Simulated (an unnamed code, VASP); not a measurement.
**Two plane-wave programs on Ge15Pd**

```
CELL_PARAMETERS angstrom
0.00000 5.65754 5.65754
5.65754 0.00000 5.65754
5.65754 5.65754 0.00000
ATOMIC_POSITIONS crystal
Pd 0.00012 0.99906 0.00086
Ge 0.00042 0.99901 0.50076
Ge 0.00043 0.49895 0.00087
Ge 0.00031 0.49882 0.50063
Ge 0.50002 0.99911 0.00112
Ge 0.50022 0.99891 0.50093
Ge 0.50028 0.49872 0.00097
Ge 0.50011 0.49890 0.50081
Ge 0.12358 0.12246 0.12429
Ge 0.12380 0.12231 0.63053
Ge 0.12383 0.62876 0.12416
Ge 0.12451 0.62410 0.62605
Ge 0.62984 0.12231 0.12453
Ge 0.62557 0.12315 0.62623
Ge 0.62557 0.62421 0.12508
Ge 0.62550 0.62397 0.62612
```

Alike in both runs: task single point; functional PBEsol; k mesh 3 × 3 × 3; occupations gaussian, width 0.05 eV; no spin polarisation.

```csv
,VASP,unnamed code
version,VASP 6.6.1,unnamed code
potentials or method,"VASP PAW PBE potentials, release 64 (Pd, Ge_d)","scalar-relativistic, plane waves, PAW"
plane-wave cutoff (eV),500,420
valence electrons in the cell,220,228
```

```tsv
	VASP	unnamed code	unnamed code less VASP
gap on the k mesh at the Fermi level (eV)	none	none	-
pressure (GPa)	0.2	0.3	+0.10
rms of the force components (eV/Å)	0.020	0.024	+0.0039
```

VASP's potentials were made for PBE, not for PBEsol. Atom by atom the forces differ by 0.004 eV/Å (rms over components). A gap of «none» marks a metal or a gap that the smearing closes. VASP's potentials hold 220 valence electrons a cell and the unnamed code's 228, so a difference there can come from the potentials and not from the codes.

How long it took:

- unnamed code: 10 s of wall time on 8 threads of an Intel Xeon Platinum 8488C (Sapphire Rapids), started by `dft run input.yaml --threads 8 --pin off --max-ram 20480MiB --backend cpu --events-out ev --progress --plain --runs-dir out`.

Each time is that of a single run on a shared host, so it is rough. A time includes anything else that the run computed. The unnamed code was a development build.
